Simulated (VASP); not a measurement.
A run of VASP 6.6.1 is set up as follows.

File INCAR:

```
PREC = Accurate
ENCUT = 600
EDIFF = 1E-6
ISMEAR = -1
SIGMA = 0.02
LREAL = F
LASPH = T
NELM = 200
ALGO = Normal
ISIF = 2
LWAVE = F
LCHARG = F
ISPIN = 2
MAGMOM = 7
LORBIT = 11
LMAXMIX = 6
GGA = CA
NBANDS = 18
GGA_COMPAT = F
```

Contents of KPOINTS:

```
Automatic mesh
0
Gamma
  6 6 6
```

Contents of POSCAR:

```
Eu
1.0
   -2.0565691517      2.0565691517      2.0565691517
    2.0565691517     -2.0565691517      2.0565691517
    2.0565691517      2.0565691517     -2.0565691517
Eu
1
Direct
    0.0000000000      0.0000000000      0.0000000000
```

Potentials or basis: VASP PAW PBE potentials, release 64 (Eu).

Launch:

```console
$ cat potpaw_PBE.64/Eu/POTCAR > POTCAR
$ mpirun -np 1 vasp_std > vasp.out
```

Estimate the site moments.

Eu +6.68 μB.

Estimate the pressure.

-0.4 GPa.

Estimate the net moment.

7.26 μB per cell.

Caveat: the k points lie up to 0.36 Å⁻¹ apart; the PAW data sets were made with another functional, which shifts forces and pressure a little. The state reached can hang on the start; a lower one may exist.

Timing: the LDA single point behind this took 65 s of wall time on one MPI rank of Intel Xeon 8259CL. The host was shared with other jobs.
